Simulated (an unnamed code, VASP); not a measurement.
## GaP: VASP beside the unnamed code

File INCAR:

```
SYSTEM = GaP
ALGO = Normal
EDIFF = 1E-6
EDIFFG = -0.05
ENCUT = 600
GGA = PE
IBRION = 2
ISIF = 3
ISMEAR = 0
LASPH = .True.
LCHARG = .False.
LREAL = .False.
LWAVE = .False.
NELM = 100
NSW = 80
PREC = Accurate
SIGMA = 0.1
```

File KPOINTS:

```
k-points
0
Gamma
  6 6 6
  0 0 0
```

Contents of POSCAR:

```
GaP
1.0
    4.2517400465      0.0000000000      0.0000000000
    0.0000000000      4.2517400465      0.0000000000
    0.0000000000      0.0000000000      4.2858512886
Ga P
2 2
Direct
    0.5000000000      0.5000000000      0.0000000000
    0.0000000000      0.0000000000      0.0000000000
    0.5000000000      0.0000000000      0.3939099198
    0.0000000000      0.5000000000      0.6060900802
```

Input for the unnamed code:

```yaml
crystal:
  lattice:
    - [4.2517400465, 0.0, 0.0]
    - [0.0, 4.2517400465, 0.0]
    - [0.0, 0.0, 4.2858512886]
  atoms:
    - { symbol: Ga, position: [0.5, 0.5, 0.0] }
    - { symbol: Ga, position: [0.0, 0.0, 0.0] }
    - { symbol: P, position: [0.5, 0.0, 0.3939099198] }
    - { symbol: P, position: [0.0, 0.5, 0.6060900802] }
basis:
  ecutwfc: 420
kpoints:
  mp_grid: { grid: [6, 6, 6] }
hamiltonian:
  xc: pbe
scf:
  occupations: { method: gaussian, width: 0.1 }
output:
  forces: true
  stress: true
  eigenvalues: true
relax:
  adjacent_minimum: "off"
  f_tol: 0.05
  max_steps: 60
  cell: { stress_tol: 0.5 }
```

Alike in both runs: task relaxation of cell and atoms; functional PBE; k mesh 6 × 6 × 6; occupations gaussian, width 0.1 eV; no spin polarisation.

|  | VASP | unnamed code |
| --- | --- | --- |
| version | VASP 6.6.1 | unnamed code |
| potentials or method | VASP PAW PBE potentials, release 64 (Ga_d, P), cutoff 600 eV | scalar-relativistic, plane waves, PAW |
| valence electrons in the cell | 36 | 36 |

The unnamed code gave:

- gap on the k mesh at the Fermi level, each at its own relaxed structure (eV): none
- relaxed volume (Å³/atom): 19.55
- relaxed length of the cell vector where the two differ most in proportion (Å): 4.658

Task: Which values does VASP return?

Result: gap on the k mesh at the Fermi level, each at its own relaxed structure (eV): none; relaxed volume (Å³/atom): 19.54; relaxed length of the cell vector where the two differ most in proportion (Å): 4.640.

A gap of «none» marks a metal or a gap that the smearing closes.

Run times:

|  | VASP | unnamed code |
| --- | --- | --- |
| wall time | not given | 22 s |
| run on | 1 core | 1 thread |
| processor | Intel Xeon Platinum 8259CL (Skylake/Cascade Lake) | Intel Xeon 6975P-C (Granite Rapids) |
| launch command | `mpirun -np 1 vasp_std > vasp.out` | `dft run input.yaml --threads 1 --pin off --max-ram 2560MiB --backend cpu --events-out ev --progress --plain --runs-dir out` |

Each time is that of a single run on a host shared with other jobs, which can slow it. The unnamed code's time covers its whole relaxation, of 7 steps. The unnamed code was a development build.
